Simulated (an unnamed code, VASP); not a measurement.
## HgTe: VASP beside the unnamed code

Contents of INCAR:

```
ALGO     = Normal         # electronic algorithm
EDIFF    = 1E-6           # SCF threshold, eV
ENCUT    = 500            # plane-wave cutoff, eV
GGA      = PE             # functional
GGA_COMPAT= False        
ISIF     = 2              # what is computed and relaxed
ISMEAR   = -1             # smearing method
LASPH    = True           # aspherical terms in the spheres
LCHARG   = True           # write CHGCAR
LELF     = True           # ELF
LREAL    = False          # projectors in reciprocal space
LVHAR    = True         
LWAVE    = False          # write WAVECAR
NBANDS   = 16             # bands
NELM     = 120            # most SCF steps
PREC     = Accurate       # precision mode
SIGMA    = 0.02           # smearing width, eV
```

Contents of KPOINTS:

```
k-points
0
Gamma
  6 6 6
```

The input POSCAR:

```
HgTe
1.0
    0.0245590456      3.3137169328      3.3137169328
    3.3137169328      0.0245590456      3.3137169328
    3.3137169328      3.3137169328      0.0245590456
Hg Te
1 1
Direct
    0.0006880562      0.0006880562      0.0006880562
    0.2493119438      0.2493119438      0.2493119438
```

Input for the unnamed code:

```yaml
crystal:
  lattice:
    - [0.0245590456, 3.3137169328, 3.3137169328]
    - [3.3137169328, 0.0245590456, 3.3137169328]
    - [3.3137169328, 3.3137169328, 0.0245590456]
  atoms:
    - { symbol: Hg, position: [0.0006880562, 0.0006880562, 0.0006880562] }
    - { symbol: Te, position: [0.2493119438, 0.2493119438, 0.2493119438] }
kpoints:
  mp_grid: { grid: [6, 6, 6] }
  band_path:
    path:
      - [0.0, 0.0, 0.0]
      - [-0.5, -0.5, 0.0]
      - [-0.375, -0.375, 0.25]
      - [-0.375, 0.0, 0.375]
      - [0.0, 0.0, 0.5]
      - [-0.5, -0.25, 0.25]
      - [-0.019857, -0.019857, -0.019857]
    npoints: 1
hamiltonian:
  xc: pbe
scf:
  occupations: { method: fermi_dirac, width: 0.02 }
  n_extra_bands: 4
output:
  forces: true
  stress: true
  eigenvalues: true
```

Change from the starting cell: shear_111 strain +1.1%.

Alike in both runs: task single point; functional PBE; k mesh 6 × 6 × 6; occupations fermi-dirac, width 0.02 eV; no spin polarisation.

|  | VASP | unnamed code |
| --- | --- | --- |
| version | VASP 6.6.1 | unnamed code |
| potentials or method | VASP PAW PBE potentials, release 64 (Hg, Te) | plane waves, PAW |
| plane-wave cutoff (eV) | 500 | 420 |
| valence electrons in the cell | 18 | 36 |

The unnamed code gave:

```
pressure (GPa)                                                : 0.8
traceless stress, the component that is largest in VASP (GPa) : -0.15
rms of the force components (eV/Å)                            : 0.004
```

Question: Which values does VASP return?

Answer: Pressure (GPa): 0.9; traceless stress, the component that is largest in VASP (GPa): -0.15; rms of the force components (eV/Å): 0.004.

Atom by atom the forces differ by 0.000 eV/Å (rms over components). VASP's potentials hold 18 valence electrons a cell and the unnamed code's 36, so a difference there can come from the potentials and not from the codes.

Spin-orbit coupling is off throughout.

Time and hardware:

- unnamed code: 3.4 s of wall time on 4 threads of an Arm Neoverse N1, started by `dft run input.yaml --threads 4 --pin off --max-ram 3686MiB --backend cpu --events-out ev --progress --plain --runs-dir out`.

Each time is that of a single run on a shared host, so it is rough. A run may also have computed things that aren't shown. The unnamed code was a development build.
